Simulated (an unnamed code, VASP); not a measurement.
**CuO: VASP beside the unnamed code**

The input INCAR:

```
PREC = Accurate
ENCUT = 600
EDIFF = 1E-6
ISMEAR = -1
SIGMA = 0.1
LREAL = False
LASPH = True
NELM = 200
ALGO = Normal
ISIF = 2
LWAVE = False
LCHARG = False
ISPIN = 2
MAGMOM = 1 1 0 0
LORBIT = 11
LMAXMIX = 4
LDAU = True
LDAUTYPE = 2
LDAUL = 2 -1
LDAUU = 4 0
LDAUJ = 0 0
LDAUPRINT = 1
GGA = PE
NBANDS = 29
GGA_COMPAT = False
```

Contents of KPOINTS:

```
Automatic mesh
0
Gamma
  8 8 5
```

Contents of POSCAR:

```
CuO
1.0
    2.3265000000     -1.7050000000      0.0000000000
    2.3265000000      1.7050000000      0.0000000000
   -0.8413000000      0.0000000000      5.0382400000
Cu O
2 2
Direct
    0.0000000000      0.5000000000      0.0000000000
    0.5000000000      0.0000000000      0.5000000000
    0.5840000000      0.4160000000      0.2500000000
    0.4160000000      0.5840000000      0.7500000000
```

Input for the unnamed code:

```yaml
crystal:
  lattice:
    - [2.3265, -1.705, 0.0]
    - [2.3265, 1.705, 0.0]
    - [-0.8413, 0.0, 5.03824]
  atoms:
    - { symbol: Cu, position: [0.0, 0.5, 0.0], spin: 1.0 }
    - { symbol: Cu, position: [0.5, 0.0, 0.5], spin: 1.0 }
    - { symbol: O, position: [0.584, 0.416, 0.25] }
    - { symbol: O, position: [0.416, 0.584, 0.75] }
magnetization:
  spin_polarized: true
hamiltonian:
  xc: pbe
  pseudopotentials: { kind: paw }
  hubbard: { sites: [{ species: Cu, l: d, u_eff: 4.0 }] }
basis:
  ecutwfc: 420
kpoints:
  mp_grid: { grid: [8, 8, 5] }
scf:
  occupations: { method: fermi_dirac, width: 0.1 }
  lower_state_search: "off"
output:
  forces: true
  stress: true
  write_density: true
  write_potential: true
  elf: true
  volumetric_format: npy
```

Alike in both runs: task single point; functional PBE; k mesh 8 × 8 × 5; occupations fermi-dirac, width 0.1 eV; collinear spin; Hubbard terms Cu d U = 4.0 eV.

```csv
,VASP,unnamed code
version,VASP 6.6.1,unnamed code
potentials or method,"VASP PAW PBE potentials, release 64 (Cu, O)","PAW, plane waves, scalar-relativistic"
plane-wave cutoff (eV),600,420
valence electrons in the cell,34,50
```

The unnamed code gave:

* pressure (GPa): 11.0
* traceless stress, the component that is largest in VASP (GPa): 0.71
* rms of the force components (eV/Å): 0.035
* net moment per atom (μB): 0.45
* size of the moment on the site where the two differ most (μB): 0.57

Which values does VASP return?

Pressure (GPa): 7.1; traceless stress, the component that is largest in VASP (GPa): 0.35; rms of the force components (eV/Å): 0.028; net moment per atom (μB): 0.49; size of the moment on the site where the two differ most (μB): 0.65.

Site moments also hang on the region over which each program counts them. The programs project onto different local orbitals, so the same U acts differently, and such runs can settle in different states. Atom by atom the forces differ by 0.007 eV/Å (rms over components). VASP's potentials hold 34 valence electrons a cell and the unnamed code's 50, so a difference there can come from the potentials and not from the codes. The unnamed code's warnings: filled band counts differ across k points.

Cost of the runs:

|  | VASP | unnamed code |
| --- | --- | --- |
| wall time | not given | 17 s |
| run on | 1 core | 2 threads |
| processor | virtual AMD Turin | AMD EPYC 7B13 (Zen 3) |
| launch command | `mpirun -np 1 vasp_std > vasp.out` | `dft run input.yaml --threads 2 --pin off --max-ram 5120MiB --backend cpu --events-out ev --progress --plain --runs-dir out` |

Each run was timed once on a host shared with other jobs, which can slow it. A run may also have computed things that aren't shown. The unnamed code was a development build.
